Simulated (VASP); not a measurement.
Write the native input for VASP 6.6.1 that does the following.

```
Task                   : single point
Functional             : PBEsol
Potentials or basis    : VASP PAW PBE potentials, release 64 (Hf_pv, O)
Cutoff                 : 600 eV
k mesh                 : 5 × 5 × 5
Occupations            : fermi-dirac, width 0.02 eV
Spin                   : no spin polarisation
Dipole correction      : no
Further INCAR settings : ALGO = Normal; EDIFF = 1e-06; NBANDS = 56
```

The structure of HfO2 lies in POSCAR:

```
HfO2
1.0
    5.0965027003      0.0000000000     -0.0125784762
    0.0000000000      5.1776149809      0.0000000000
   -0.8678704780      0.0000000000      5.1997155406
Hf O
4 8
Direct
    0.2771474889      0.0429681615      0.2081764068
    0.7228525111      0.5429681615      0.2918235932
    0.7228525111      0.9570318385      0.7918235932
    0.2771474889      0.4570318385      0.7081764068
    0.4471540217      0.7581796425      0.4799909227
    0.5528459783      0.2581796425      0.0200090773
    0.5528459783      0.2418203575      0.5200090773
    0.4471540217      0.7418203575      0.9799909227
    0.0711858318      0.3372633824      0.3409373470
    0.9288141682      0.8372633824      0.1590626530
    0.9288141682      0.6627366176      0.6590626530
    0.0711858318      0.1627366176      0.8409373470
```

One way to write it, as run:

INCAR

```
SYSTEM = HfO2
PREC = Accurate
ENCUT = 600
EDIFF = 1E-6
ISMEAR = -1
SIGMA = 0.02
LREAL = .FALSE.
LASPH = .TRUE.
NELM = 120
ALGO = Normal
ISIF = 2
LWAVE = .FALSE.
LCHARG = .FALSE.
GGA = PS
NBANDS = 56
GGA_COMPAT = .FALSE.
```

KPOINTS

```
regular mesh
0
G
  5 5 5
  0 0 0
```

Potentials or basis: VASP PAW PBE potentials, release 64 (Hf_pv, O).

Command:

```bash
$ cat potpaw_PBE.64/Hf_pv/POTCAR potpaw_PBE.64/O/POTCAR > POTCAR
$ mpirun -np 1 vasp_std > vasp.out
```

It gave:

| Quantity | Value |
| --- | --- |
| Pressure | -3.3 GPa |
| Largest force | 0.077 eV/Å |
| Band gap on the k mesh | 3.99 eV (least direct gap 4.06 eV) |

Caveat: the cell stands under tension; the PAW data sets were made with another functional, which shifts forces and pressure a little; spin-orbit coupling is left out, which moves the levels of the heavy elements.

Wall time 10 min on 1 thread of Oxide Virtual Turin-like Processor, with other jobs on the host, peak memory 0.38 GiB.
